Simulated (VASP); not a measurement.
# CuO (F-43m) in VASP: elastic constants with PBEsol

Aim: the elastic constants of CuO with PBEsol.

All numbers are computed with VASP 6.6.1; they aren't measurements. Logs are shortened: lines on timing, memory, paths and dates and some standing lists are left out, and cuts for length are marked.

**1. The cell of the first run**

It takes space group F-43m (No. 216, cubic). Conventional cell: a = 4.655 Å, b = 4.655 Å, c = 4.655 Å, α = 90.00°, β = 90.00°, γ = 90.00°. Cu (site symmetry -43m) has 4 O at 2.02 Å within 2.7 Å. Within 2.7 Å of O (site symmetry -43m) lie 4 Cu at 2.02 Å.

**2. Elastic constants, PBEsol**

INCAR reads:

```
PREC = Accurate
ENCUT = 600
EDIFF = 1E-8
ISMEAR = -1
SIGMA = 0.05
LREAL = False
LASPH = True
NELM = 80
ALGO = Normal
ISIF = 3
LWAVE = False
LCHARG = True
GGA = PS
IBRION = 6
NFREE = 2
POTIM = 0.015
NSW = 1
```

KPOINTS reads:

```
Automatic mesh
0
Gamma
  8 8 8
```

POSCAR reads:

```
CuO
1.0
    0.0000000000      2.3272527300      2.3272527300
    2.3272527300      0.0000000000      2.3272527300
    2.3272527300      2.3272527300      0.0000000000
Cu O
1 1
Direct
    0.0000000000      0.0000000000      0.0000000000
    0.2500000000      0.2500000000      0.2500000000
```

Potentials or basis: VASP PAW PBE potentials, release 64 (Cu, O).

Command:

```console
$ cat potpaw_PBE.64/Cu/POTCAR potpaw_PBE.64/O/POTCAR > POTCAR
$ mpirun -np 1 vasp_std > vasp.out
```

OUTCAR:

```text
PREC = Accurate
   ENCUT = 600
   EDIFF = 1E-8
   ISMEAR = -1
   LREAL = False
   LASPH = True
   NELM = 80
   ISIF = 3
   GGA = PS
   IBRION = 6
   NFREE = 2
   POTIM = 0.015
   NSW = 1

 ion  position               nearest neighbor table
   1  0.000  0.000  0.000-   2 2.02   2 2.02   2 2.02   2 2.02
   2  0.250  0.250  0.250-   1 2.02   1 2.02   1 2.02   1 2.02

  LATTYP: Found a face centered cubic cell.
 ALAT       =     4.6545054600

  Lattice vectors:

 A1 = (   0.0000000000,   2.3272527300,   2.3272527300)
 A2 = (   2.3272527300,   0.0000000000,   2.3272527300)
 A3 = (   2.3272527300,   2.3272527300,   0.0000000000)

Analysis of symmetry for initial positions (statically):
=====================================================================
 Subroutine PRICEL returns:
 Original cell was already a primitive cell.

 Routine SETGRP: Setting up the symmetry group for a
 face centered cubic supercell.

 Subroutine GETGRP returns: Found 24 space group operations
 (whereof 24 operations were pure point group operations)
 out of a pool of 48 trial point group operations.

The static configuration has the point symmetry T_d .

Analysis of symmetry for dynamics (positions and initial velocities):
=====================================================================
 Subroutine PRICEL returns:
 Original cell was already a primitive cell.

 Routine SETGRP: Setting up the symmetry group for a
 face centered cubic supercell.

 Subroutine GETGRP returns: Found 24 space group operations
 (whereof 24 operations were pure point group operations)
 out of a pool of 48 trial point group operations.

The dynamic configuration has the point symmetry T_d .

 Subroutine INISYM returns: Found 24 space group operations
 (whereof 24 operations are pure point group operations),
 and found     1 'primitive' translations

----------------------------------------------------------------------------------------

                                     Primitive cell

  volume of cell :      25.2093

  direct lattice vectors                    reciprocal lattice vectors
     0.000000000  2.327252730  2.327252730    -0.214845596  0.214845596  0.214845596
     2.327252730  0.000000000  2.327252730     0.214845596 -0.214845596  0.214845596
     2.327252730  2.327252730  0.000000000     0.214845596  0.214845596 -0.214845596

  length of vectors
     3.291232374  3.291232374  3.291232374     0.372123488  0.372123488  0.372123488

  position of ions in fractional coordinates (direct lattice)
     0.000000000  0.000000000  0.000000000
     0.250000000  0.250000000  0.250000000

  ion indices of the primitive-cell ions
   primitive index   ion index
                 1           1
                 2           2

----------------------------------------------------------------------------------------

 KPOINTS: Automatic mesh

Automatic generation of k-mesh.
 Grid dimensions read from file:
 generate k-points for:    8    8    8

 Generating k-lattice:

  Cartesian coordinates                     Fractional coordinates (reciprocal lattice)
    -0.026855700  0.026855700  0.026855700     0.125000000  0.000000000  0.000000000
     0.026855700 -0.026855700  0.026855700     0.000000000  0.125000000  0.000000000
     0.026855700  0.026855700 -0.026855700     0.000000000  0.000000000  0.125000000

  Length of vectors
     0.046515436  0.046515436  0.046515436

[... 109 lines left out ...]
  -------------------------------------------------------------------------------------
  Total       -2.4057373     -2.4057373     -2.4057373     -0.0000000     -0.0000000      0.0000000
  in kB     -152.8967135   -152.8967135   -152.8967135     -0.0000000     -0.0000000      0.0000000
  external PRESSURE =    -152.8967135 kB  Pullay stress =       0.0000000 kB
[... 89 lines left out ...]
  FREE ENERGIE OF THE ION-ELECTRON SYSTEM (eV)
  ---------------------------------------------------
  free  energy   TOTEN  =       -10.3006666938 eV

  energy  without entropy=      -10.2802042932  energy(sigma->0) =      -10.29043549

[... ionic steps 4 to 14 ...]

--------------------------------------- Ionic step       15  -------------------------------------------

 number of electron      16.9999997 magnetization

------------------------ aborting loop because EDIFF is reached ----------------------------------------
[... 67 lines left out ...]
--------------------------------------- Ionic step       17  -------------------------------------------

 number of electron      16.9999992 magnetization

 Free energy of the ion-electron system (eV)
  ---------------------------------------------------
  ext. energy  EPLUGINS =         0.00000000
  ---------------------------------------------------
  free energy    TOTEN  =       -10.26615085 eV

  energy without entropy =      -10.24518485  energy(sigma->0) =      -10.25566785

 E-fermi :   2.9080     XC(G=0): -10.8538

 val. band max:        2.8894990455   @ k =   0.5000   0.0000   0.0000
 cond. band min:       2.9093454991   @ k =   0.0000   0.5000   0.0000
 fundamental gap:      0.0198464536
 Fermi energy:         2.9080304122

 k-point     1 :       0.0000    0.0000    0.0000
  band No.  band energies     occupation
      1     -15.2918      2.00000
      2      -1.5137      2.00000
      3      -1.4777      2.00000
      4      -1.4408      2.00000
      5       1.0744      2.00000
      6       1.0748      2.00000
      7       3.6082      0.00000
      8       3.6135      0.00000
      9       3.6420      0.00000
     10       3.7112      0.00000
     11      16.6289      0.00000
     12      16.6382      0.00000
[... 331 lines left out ...]
 k-point    24 :      -0.3750    0.2500    0.1250
  band No.  band energies     occupation
      1     -14.6511      2.00000
      2      -2.1418      2.00000
      3      -1.4781      2.00000
      4      -1.0552      2.00000
      5       0.9460      2.00000
      6       1.1394      2.00000
      7       1.3263      2.00000
      8       2.1843      2.00000
      9       2.6197      1.99376
     10      10.0195      0.00000
     11      10.5467      0.00000
     12      13.9070      0.00000

 [... further k-points ...]

------------------------ aborting loop because EDIFF is reached ----------------------------------------

  FORCE on cell =-STRESS in cart. coord.  units (eV):
  Direction    XX          YY          ZZ          XY          YZ          ZX
  --------------------------------------------------------------------------------------
  -------------------------------------------------------------------------------------
  Total       -2.4038174     -2.4037882     -2.4037882      0.0000000      0.0127999      0.0000000
  in kB     -152.7746938   -152.7728388   -152.7728388      0.0000000      0.8134954      0.0000000
  external PRESSURE =    -152.7734572 kB  Pullay stress =       0.0000000 kB
[... 17 lines left out ...]
  FREE ENERGIE OF THE ION-ELECTRON SYSTEM (eV)
  ---------------------------------------------------
  free  energy   TOTEN  =       -10.2661508468 eV

  energy  without entropy=      -10.2451848538  energy(sigma->0) =      -10.25566785

 INTERNAL STRAIN TENSORS FROM STRAINED CELLS
 ============================================

 INTERNAL STRAIN TENSOR FOR ION    1 for displacements in x,y,z  (eV/Angst):
          X           Y           Z          XY          YZ          ZX
  --------------------------------------------------------------------------------
  x    -0.00000     0.00000     0.00000     0.00000     0.85873     0.00000
  y    -0.00000     0.00000     0.00000     0.00000    -0.00000     0.85821
  z    -0.00000     0.00000    -0.00000     0.85608    -0.00000     0.00000

 INTERNAL STRAIN TENSORS FROM DISPLACED ATOMS
 ============================================

 INTERNAL STRAIN TENSOR FOR ION    1 for displacements in x,y,z  (eV/Angst):
          X           Y           Z          XY          YZ          ZX
  --------------------------------------------------------------------------------
  x     0.00000     0.00000     0.00000     0.00000     0.85333    -0.00000
  y     0.00000     0.00000     0.00000    -0.00000     0.00000     0.85333
  z     0.00000     0.00000     0.00000     0.85333    -0.00000     0.00000

 INTERNAL STRAIN TENSOR FOR ION    2 for displacements in x,y,z  (eV/Angst):
          X           Y           Z          XY          YZ          ZX
  --------------------------------------------------------------------------------
  x     0.00000     0.00000     0.00000     0.00000    -0.85916    -0.00000
  y     0.00000     0.00000     0.00000    -0.00000     0.00000    -0.85916
  z     0.00000     0.00000     0.00000    -0.85916    -0.00000     0.00000

 Eigenvectors and eigenvalues of the dynamical matrix
 ----------------------------------------------------

   1 f  =    6.659917 THz    41.845495 2PiTHz  222.150929 cm-1    27.543192 meV
             X         Y         Z           dx          dy          dz
      0.000000  0.000000  0.000000     0.446833    0.000000   -0.000000
      1.163626  1.163626  1.163626    -0.894617    0.000000   -0.000000
[... 21 lines left out ...]
   6 f/i=    0.012325 THz     0.077440 2PiTHz    0.411117 cm-1     0.050972 meV
             X         Y         Z           dx          dy          dz
      0.000000  0.000000  0.000000    -0.873863   -0.185920   -0.046240
      1.163626  1.163626  1.163626    -0.436467   -0.092861   -0.023095

--------------------------------------------------------------------------------------------------------

 ELASTIC MODULI CONTR FROM IONIC RELAXATION (kBar)
 Direction    XX          YY          ZZ          XY          YZ          ZX
 --------------------------------------------------------------------------------
 XX          -0.0000     -0.0000     -0.0000     -0.0000     -0.0000     -0.0000
 YY          -0.0000     -0.0000     -0.0000     -0.0000     -0.0000      0.0000
 ZZ          -0.0000     -0.0000     -0.0000      0.0000     -0.0000     -0.0000
 XY          -0.0000     -0.0000      0.0000    -20.1429      0.0000      0.0000
 YZ          -0.0000     -0.0000     -0.0000      0.0000    -20.1429     -0.0000
 ZX          -0.0000      0.0000     -0.0000      0.0000     -0.0000    -20.1429
 --------------------------------------------------------------------------------

 TOTAL ELASTIC MODULI (kBar)
 Direction    XX          YY          ZZ          XY          YZ          ZX
 --------------------------------------------------------------------------------
 XX        1181.8123    829.4356    829.4356      0.0000     -0.0000     -0.0000
 YY         829.4356   1181.8123    829.4356     -0.0000     -0.0000      0.0000
 ZZ         829.4356    829.4356   1181.8123     -0.0000     -0.0000      0.0000
 XY           0.0000     -0.0000     -0.0000    450.2623      0.0000     -0.0000
 YZ          -0.0000     -0.0000     -0.0000      0.0000    450.2623     -0.0000
 ZX          -0.0000      0.0000      0.0000     -0.0000     -0.0000    450.2623
 --------------------------------------------------------------------------------
```

It took 12 min on 1 thread of Intel Xeon 8259CL, shared host; peak memory 0.25 GiB.

What came out:

```yaml
Elastic_constants_C11_C12_C44: 103, 68, 45 GPa
Voigt_bulk_modulus: 79 GPa
Highest_phonon_frequency_at_Γ_LO-TO_splitting_left_out: 222 cm⁻¹
```

Phonon frequencies in cm⁻¹ (negative: imaginary):
| q point | frequencies |
| --- | --- |
| (0.000, 0.000, 0.000) | 0 0 0 222 222 222 |

Elastic tensor in Voigt notation (GPa, in the Cartesian axes of the cell as first typed):
```
103  68  68   0   0   0
 68 103  68   0   0   0
 68  68 103   0   0   0
  0   0   0  45   0   0
  0   0   0   0  45   0
  0   0   0   0   0  45
```

Clamped-ion elastic tensor (GPa):
```
103  68  68   0   0   0
 68 103  68   0   0   0
 68  68 103   0   0   0
  0   0   0  47   0   0
  0   0   0   0  47   0
  0   0   0   0   0  47
```

On the elastic constants: the cell is under a tension of 15.3 GPa (a pressure of −15.3 GPa), the mean of the first three numbers on OUTCAR's first "in kB" line. With IBRION = 6, VASP's tables follow a convention in which the nine constants of the upper-left block (C11, C12, …, C33) lack the cell's pressure, while stability, moduli and sound speeds follow from the slopes of stress against strain, which include it. So 15.3 GPa was taken from those nine, and the others, such as C44, are unchanged. That makes C11 103 GPa in place of 118, and the Voigt bulk modulus 79 GPa in place of 95. The table in the OUTCAR excerpt is as VASP printed it.

Caveat: the cell is under stress, which shifts elastic constants; the PAW data sets were made with another functional, which shifts forces and pressure a little.
